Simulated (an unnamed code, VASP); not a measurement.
Si2W: VASP beside the unnamed code

File INCAR:

```
SYSTEM = Si2W
PREC = Accurate
ENCUT = 520
EDIFF = 1E-6
ISMEAR = 0
SIGMA = 0.1
LREAL = .FALSE.
LASPH = .TRUE.
NELM = 80
ALGO = Normal
ISIF = 2
LWAVE = .FALSE.
LCHARG = .FALSE.
GGA = PE
NBANDS = 18
```

Contents of KPOINTS:

```
Automatic mesh
0
G
  16 16 16
  0 0 0
```

Contents of POSCAR:

```
Si2W
1.0
   -1.6073884000      1.6375739600      3.9957602800
    1.3482940000     -1.6375739600      3.8901497200
    1.6073884000      1.6375739600     -3.9957602800
Si W
2 1
Direct
    0.3176778274      0.3339773258     -0.0082018443
    0.6578208299      0.6660226742     -0.0162994984
    0.0245013427      0.0000000000      0.0245013427
```

Input for the unnamed code:

```yaml
crystal:
  lattice:
    - [-1.6073884, 1.63757396, 3.99576028]
    - [1.348294, -1.63757396, 3.89014972]
    - [1.6073884, 1.63757396, -3.99576028]
  atoms:
    - { symbol: Si, position: [0.3176778274, 0.3339773258, -0.0082018443] }
    - { symbol: Si, position: [0.6578208299, 0.6660226742, -0.0162994984] }
    - { symbol: W, position: [0.0245013427, 0.0, 0.0245013427] }
basis:
  ecutwfc: 420
kpoints:
  mp_grid: { grid: [16, 16, 16] }
hamiltonian:
  xc: pbe
scf:
  occupations: { method: gaussian, width: 0.1 }
output:
  forces: true
  stress: true
  eigenvalues: true
```

Alike in both runs: task single point; functional PBE; k mesh 16 × 16 × 16; occupations gaussian, width 0.1 eV; no spin polarisation.

|  | VASP | unnamed code |
| --- | --- | --- |
| version | VASP 6.6.1 | unnamed code |
| potentials or method | VASP PAW PBE potentials, release 64 (Si, W_sv) | scalar-relativistic, plane waves, PAW |
| plane-wave cutoff (eV) | 520 | 420 |
| valence electrons in the cell | 22 | 22 |

```tsv
	VASP	unnamed code	unnamed code less VASP
gap on the k mesh at the Fermi level (eV)	none	none	-
pressure (GPa)	20.9	20.8	-0.12
traceless stress, the component that is largest in VASP (GPa)	21.23	21.21	-0.021
rms of the force components (eV/Å)	0.723	0.722	-0.0010
```

Atom by atom the forces differ by 0.004 eV/Å (rms over components). A gap of «none» marks a metal or a gap that the smearing closes. The functional is the same, so the differences come from potentials, cutoffs and numerics.

Spin-orbit coupling is off throughout.
